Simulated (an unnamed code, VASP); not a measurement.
## Two plane-wave programs on Mo

The input INCAR:

```
PREC = Accurate
ENCUT = 520
EDIFF = 1E-7
ISMEAR = 0
SIGMA = 0.15
LREAL = False
LASPH = True
NELM = 80
ALGO = Fast
ISIF = 2
LWAVE = False
LCHARG = True
GGA = PS
LELF = True
LVHAR = True
NBANDS = 13
```

File KPOINTS:

```
Automatic mesh
0
Gamma
  22 22 22
```

The input POSCAR:

```
Mo
1.0
   -1.7084625000      1.5710000000      1.5710000000
    1.7084625000     -1.5710000000      1.5710000000
    1.7084625000      1.5710000000     -1.5710000000
Mo
1
Direct
    0.0000000000      0.0000000000      0.0000000000
```

Input for the unnamed code:

```yaml
crystal:
  lattice:
    - [-1.7084625, 1.571, 1.571]
    - [1.7084625, -1.571, 1.571]
    - [1.7084625, 1.571, -1.571]
  atoms:
    - { symbol: Mo, position: [0.0, 0.0, 0.0] }
basis:
  ecutwfc: 420
kpoints:
  mp_grid: { grid: [22, 22, 22] }
hamiltonian:
  xc: pbesol
scf:
  occupations: { method: gaussian, width: 0.15 }
output:
  forces: true
  stress: true
  eigenvalues: true
```

Change from the starting cell: strain +0.0875 x Voigt [1, 0, 0, 0, 0, 0], atoms carried along.

Alike in both runs: task single point; functional PBEsol; k mesh 22 × 22 × 22; occupations gaussian, width 0.15 eV; no spin polarisation.

```csv
,VASP,unnamed code
version,VASP 6.6.1,unnamed code
potentials or method,"VASP PAW PBE potentials, release 64 (Mo_sv)","scalar-relativistic, plane waves, PAW"
plane-wave cutoff (eV),520,420
valence electrons in the cell,14,14
```

The unnamed code gave:

| Quantity | Value |
| --- | --- |
| gap on the k mesh at the Fermi level (eV) | none |
| pressure (GPa) | -21.1 |
| traceless stress, the component that is largest in VASP (GPa) | -12.76 |

Which values does VASP return?

gap on the k mesh at the Fermi level (eV): none; pressure (GPa): -20.7; traceless stress, the component that is largest in VASP (GPa): -12.75.

VASP's potentials were made for PBE, not for PBEsol. A gap of «none» marks a metal or a gap that the smearing closes. The functional is the same, so the differences come from potentials, cutoffs and numerics.

Cost of the runs:

|  | unnamed code | VASP |
| --- | --- | --- |
| wall time | 6.6 s | not given |
| run on | 1 thread | 1 core |
| processor | Intel Xeon at 2.7 GHz | AMD EPYC 9R45 (Zen 5) |
| launch command | `dft run input.yaml --threads 1 --pin off --max-ram 2560MiB --backend cpu --events-out ev --progress --plain --runs-dir out` | `mpirun -np 1 vasp_std > vasp.out` |

Each run was timed once on a host shared with other jobs, which can slow it. A time includes anything else that the run computed. The unnamed code was a development build. These times show the scale of the cost.
